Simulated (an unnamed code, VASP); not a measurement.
## BaTiO3: VASP beside the unnamed code

Contents of POSCAR:

```
BaTiO3
1.0
    3.9998000000      0.0000000000      0.0000000000
    0.0000000000      3.9998000000      0.0000000000
    0.0000000000      0.0000000000      4.0180000000
Ba Ti O
1 1 3
Direct
    0.0000000000      0.0000000000      0.0000000000
    0.5000000000      0.5000000000      0.4900000000
    0.5000000000      0.5000000000      0.0190000000
    0.5000000000      0.0000000000      0.5170000000
    0.0000000000      0.5000000000      0.5170000000
```

The input INCAR.step1:

```
ALGO = Normal
EDIFF = 1E-5
ENCUT = 660
GGA = PE
GGA_COMPAT = F
ISMEAR = 0
LASPH = T
LCHARG = F
LREAL = F
LWAVE = T
NBANDS = 28
NELM = 120
PREC = Accurate
SIGMA = 0.02
```

File INCAR.step2:

```
ALGO = Normal
EDIFF = 1E-6
ENCUT = 660
GGA_COMPAT = F
ISIF = 2
ISMEAR = 0
ISTART = 1
LASPH = T
LCHARG = F
LMIXTAU = T
LREAL = F
LWAVE = F
METAGGA = R2SCAN
NBANDS = 28
NELM = 120
PREC = Accurate
SIGMA = 0.02
```

Contents of KPOINTS:

```
k-points
0
Gamma
  8 8 8
```

Input for the unnamed code:

```yaml
crystal:
  lattice:
    - [3.9998, 0.0, 0.0]
    - [0.0, 3.9998, 0.0]
    - [0.0, 0.0, 4.018]
  atoms:
    - { symbol: Ba, position: [0.0, 0.0, 0.0] }
    - { symbol: Ti, position: [0.5, 0.5, 0.49] }
    - { symbol: O, position: [0.5, 0.5, 0.019] }
    - { symbol: O, position: [0.5, 0.0, 0.517] }
    - { symbol: O, position: [0.0, 0.5, 0.517] }
basis:
  ecutwfc: 500
kpoints:
  mp_grid: { grid: [8, 8, 8] }
hamiltonian:
  xc: r2scan
scf:
  occupations: { method: gaussian, width: 0.02 }
output:
  forces: true
  stress: true
  eigenvalues: true
  populations: true
```

Alike in both runs: task single point; functional r2SCAN; k mesh 8 × 8 × 8; occupations gaussian, width 0.02 eV; no spin polarisation.

|  | VASP | unnamed code |
| --- | --- | --- |
| version | VASP 6.6.1 | unnamed code |
| potentials or method | VASP PAW PBE potentials, release 64 (Ba_sv, Ti_sv, O) | scalar-relativistic, plane waves, PAW |
| plane-wave cutoff (eV) | 660 | 500 |
| valence electrons in the cell | 40 | 40 |

|  | VASP | unnamed code | unnamed code less VASP |
| --- | --- | --- | --- |
| gap on the k mesh at the Fermi level (eV) | 2.16 | 2.19 | +0.022 |
| least direct gap on the mesh (eV) | 2.46 | 2.44 | -0.018 |
| pressure (GPa) | 1.0 | -0.8 | -1.77 |
| traceless stress, the component that is largest in VASP (GPa) | 0.62 | 0.57 | -0.050 |
| rms of the force components (eV/Å) | 0.103 | 0.122 | +0.0198 |

VASP's potentials were made for PBE, not for r2SCAN. Atom by atom the forces differ by 0.033 eV/Å (rms over components).

Spin-orbit coupling is off throughout.

Cost of the runs:

- unnamed code: 75 s of wall time on 1 thread of an AMD EPYC (Zen 3), started by `dft run input.yaml --threads 1 --pin off --max-ram 2560MiB --backend cpu --events-out ev --progress --plain --runs-dir out`.

Each time is that of a single run on a shared host, so it is rough. A run may also have computed things that aren't shown. The unnamed code was a development build.
